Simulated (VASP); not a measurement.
Set up this calculation in VASP 6.6.1, as the native input.

```yaml
Task: single point
Functional: PBE
Potentials_or_basis: VASP PAW PBE potentials, release 64 (Hf_pv, O)
Cutoff: 600 eV
k_mesh: 1 × 1 × 1, shifted
Occupations: fermi-dirac, width 0.01 eV
Spin: no spin polarisation
Dipole_correction: no
Further_INCAR_settings: ALGO = Normal; EDIFF = 1e-06; NBANDS = 106
```

The structure of HfO2 lies in POSCAR:

```
HfO2
1.0
   -0.8929106183      5.2124939701      5.2775973694
    4.2687115560      0.0000000000      5.2725637649
    5.1616221743      5.2124939701     -0.0050336045
Hf O
8 16
Direct
    0.4429510066      0.2646424243      0.0138261462
    0.9429478084      0.7646499191      0.5138450969
    0.0088647809      0.7798142003      0.9465513813
    0.5088574564      0.2797951956      0.4465343614
    0.0536375631      0.2356387110      0.4896589662
    0.5536505210      0.7356162285      0.9896616285
    0.4877264012      0.7204726610      0.5569564697
    0.9877416818      0.2204661690      0.0569663811
    0.1316359430      0.8422274769      0.6093444877
    0.6316428424      0.3422278991      0.1093356752
    0.1063040314      0.4174346479      0.1351348661
    0.6063068122      0.9174358814      0.6351383330
    0.3649653773      0.6580317014      0.8941649019
    0.8649676235      0.1580249999      0.3941647389
    0.3902914438      0.0828332488      0.3683605753
    0.8902936273      0.5828237075      0.8683603075
    0.3002370212      0.0292694618      0.0474793026
    0.8002323812      0.5292631008      0.5474833146
    0.0468477358      0.1205368778      0.8036868629
    0.5468490901      0.6205464154      0.3036775111
    0.1963624886      0.4710052057      0.4560140119
    0.6963783068      0.9710096496      0.9560001197
    0.4497630131      0.3797250874      0.6998074830
    0.9497670956      0.8797130981      0.1998204979
```

The input as run:

INCAR

```
SYSTEM = HfO2
PREC     = Accurate       ! precision mode
ENCUT    = 600            ! plane-wave cutoff, eV
EDIFF    = 1E-6           ! SCF threshold, eV
ISMEAR   = -1             ! smearing method
SIGMA    = 0.01           ! smearing width, eV
LREAL    = .False.        ! projectors in reciprocal space
LASPH    = .True.         ! aspherical terms in the spheres
NELM     = 120            ! most SCF steps
ALGO     = Normal         ! electronic algorithm
ISIF     = 2              ! what is computed and relaxed
LWAVE    = .False.        ! write WAVECAR
LCHARG   = .False.        ! write CHGCAR
GGA      = PE             ! functional
NBANDS   = 106            ! bands
GGA_COMPAT= .False.
```

KPOINTS

```
Automatic mesh
0
Gamma
  1 1 1
  0.25 0.25 0.25
```

Potentials or basis: VASP PAW PBE potentials, release 64 (Hf_pv, O).

The run is started by

```sh
$ cat potpaw_PBE.64/Hf_pv/POTCAR potpaw_PBE.64/O/POTCAR > POTCAR
$ mpirun -np 1 vasp_std > vasp.out
```

It gave:

| Item | Value |
| --- | --- |
| Pressure | -4.5 GPa |
| Largest force | 0.132 eV/Å |
| Band gap on the k mesh | 4.63 eV |

Caveat: the k points lie up to 0.55 Å⁻¹ apart; spin-orbit coupling is left out, which moves the levels of the heavy elements; a shifted mesh leaves out Γ, where band edges can lie.

It took 3.6 min on 1 thread of Intel Xeon 8481C, on a shared host, peak memory 0.46 GiB.
